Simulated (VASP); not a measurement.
Ti: single point with PBE

Ti:

```
Ti
1.0
     4.71692    0.00000    0.00000
    -2.35846    4.08497    0.00000
     0.00000    0.00000    2.78119
Ti
3
Direct
  0.00000 0.00000 0.00000
  0.33333 0.66667 0.50000
  0.66667 0.33333 0.50000
```

This cell differs from its parent crystal: biaxial strain in the a-b plane: +3.0 %.

```yaml
Program: VASP 6.6.1
Task: single point
Functional: PBE
Potentials_or_basis: VASP PAW PBE potentials, release 64 (Ti_sv)
Cutoff: 550 eV
k_mesh: 12 × 12 × 18
Occupations: gaussian, width 0.1 eV
Spin: no spin polarisation
```

```json
{
 "Pressure": "-4.2 GPa",
 "Band gap on the k mesh": "zero (bands 18 and 19 overlap by 0.30 eV)"
}
```

Stress tensor (GPa, compression positive):
```
-7.00  0.00  0.00
 0.00 -7.00  0.00
 0.00  0.00  1.42
```

Levels at points of the mesh, in eV from the Fermi level:
| k point | band 15 | band 16 | band 17 | band 18 | band 19 | band 20 | band 21 | band 22 |
| --- | --- | --- | --- | --- | --- | --- | --- | --- |
| (0.00, 0.00, 0.00) | -0.70 | -0.70 | -0.61 | -0.61 | -0.23 | 0.45 | 1.25 | 1.25 |
| (0.50, 0.00, 0.00) | -2.47 | -0.42 | -0.37 | -0.31 | 0.04 | 0.34 | 0.83 | 1.42 |
| (0.00, 0.00, 0.50) | -1.88 | -1.45 | -1.45 | -1.43 | 0.92 | 0.92 | 1.31 | 1.31 |
| (0.50, 0.00, 0.50) | -1.58 | -1.03 | -0.57 | -0.33 | 0.39 | 0.92 | 1.01 | 1.09 |

It took 61 s on 4 MPI ranks on Intel(R) Xeon(R) 6975P-C (Granite Rapids), with other jobs on the host, peak memory 0.55 GiB a rank.

Caveat: the cell differs from its parent crystal (biaxial strain in the a-b plane: +3.0 %); the stress differs along the axes, from -7 to 1 GPa.
